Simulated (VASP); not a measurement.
Set up this calculation in VASP 6.6.1, as the native input.

* Task: single point
* Functional: PBE
* Potentials or basis: VASP PAW PBE potentials, release 64 (Be, Zn, Se)
* Cutoff: 600 eV
* k mesh: 3 × 3 × 2
* Occupations: gaussian, width 0.15 eV
* Spin: no spin polarisation
* Dipole correction: no
* Further INCAR settings: ALGO = Normal; EDIFF = 1e-06; NBANDS = 31

The structure of BeZn2Se3 lies in POSCAR:

```
BeZn2Se3
1.0
    3.7978840516      0.0000000000      0.0000000000
    0.0000000000      3.7978840516      0.0000000000
    0.0000000000      0.0000000000     10.3047889864
Be Zn Se
1 2 3
Direct
    0.0000000000      0.0000000000      0.0000000000
    0.5000000000      0.5000000000      0.0000000000
    0.5000000000      0.5000000000      0.5000000000
    0.0000000000      0.5000000000      0.8576152743
    0.5000000000      0.0000000000      0.1423847257
    0.0000000000      0.0000000000      0.5000000000
```

The cell was generated, and may not be a known phase.

One way to write it, as run:

INCAR

```
ALGO = Normal
EDIFF = 1E-6
ENCUT = 600
GGA = PE
GGA_COMPAT = False
ISIF = 2
ISMEAR = 0
LASPH = True
LCHARG = True
LELF = True
LREAL = False
LVHAR = True
LWAVE = False
NBANDS = 31
NELM = 120
PREC = Accurate
SIGMA = 0.15
```

KPOINTS

```
k-points
0
Gamma
  3 3 2
```

Potentials or basis: VASP PAW PBE potentials, release 64 (Be, Zn, Se).

Command:

```sh
$ cat potpaw_PBE.64/Be/POTCAR potpaw_PBE.64/Zn/POTCAR potpaw_PBE.64/Se/POTCAR > POTCAR
$ mpirun -np 1 vasp_std > vasp.out
```

Results of the run:

```json
{
  "Pressure": "0.4 GPa",
  "Largest force": "0.033 eV/Å",
  "Band gap on the k mesh": "zero (bands 22 and 23 overlap by 0.13 eV)"
}
```

Caveat: the k points lie up to 0.55 Å⁻¹ apart; semilocal functionals underestimate gaps, and a narrow one can read as zero.

Wall time 53 s on 1 thread of Intel Xeon 8481C, with other jobs on the host, peak memory 0.27 GiB.
